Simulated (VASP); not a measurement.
The system is KF.

```
K F
1.0
     0.00000    2.65441    2.65441
     2.65441    0.00000    2.65441
     2.65441    2.65441    0.00000
K F
1 1
Direct
  0.00000 0.00000 0.00000
  0.50000 0.50000 0.50000
```

- Program: VASP 6.6.1
- Task: relaxation of cell and atoms
- Functional: LDA
- Potentials or basis: VASP PAW LDA potentials, release 64 (K_sv, F)
- Cutoff: 600 eV
- k mesh: 8 × 8 × 8
- Occupations: gaussian, width 0.02 eV
- Spin: no spin polarisation

At the start: pressure -2.9 GPa; volume 18.70 Å³/atom.

How do energy, volume and symmetry change on relaxing?

Over 4 steps the energy falls by 14.3 meV/atom and the volume is 17.25 Å³/atom (-7.8 %); space group Fm-3m (No. 225, to 0.1 Å) before and after.

Step by step:
```csv
step,energy change (eV),largest force (eV/Å),pressure (GPa),volume (Å³)
1,0.0000,0.0000,-2.90,37.41
2,-0.0241,0.0000,-1.29,35.60
3,-0.0287,0.0000,-0.10,34.58
4,-0.0287,0.0000,0.00,34.49
```

Final structure:
```cif
data_structure
_symmetry_space_group_name_H-M 'P 1'
_symmetry_Int_Tables_number 1
_cell_length_a 3.6539
_cell_length_b 3.6539
_cell_length_c 3.6539
_cell_angle_alpha 60.000
_cell_angle_beta 60.000
_cell_angle_gamma 60.000
_cell_volume 34.49
loop_
_atom_site_label
_atom_site_type_symbol
_atom_site_fract_x
_atom_site_fract_y
_atom_site_fract_z
_atom_site_occupancy
K1 K 0.00000 0.00000 0.00000 1
F1 F 0.50000 0.50000 0.50000 1
```

Time and hardware: the LDA cell relaxation behind this (2 atoms in its input) took 42 s of wall time on one MPI rank of Intel Xeon 8481C. The command was `mpirun -np 1 vasp_std > vasp.out`. The host was shared with other jobs.
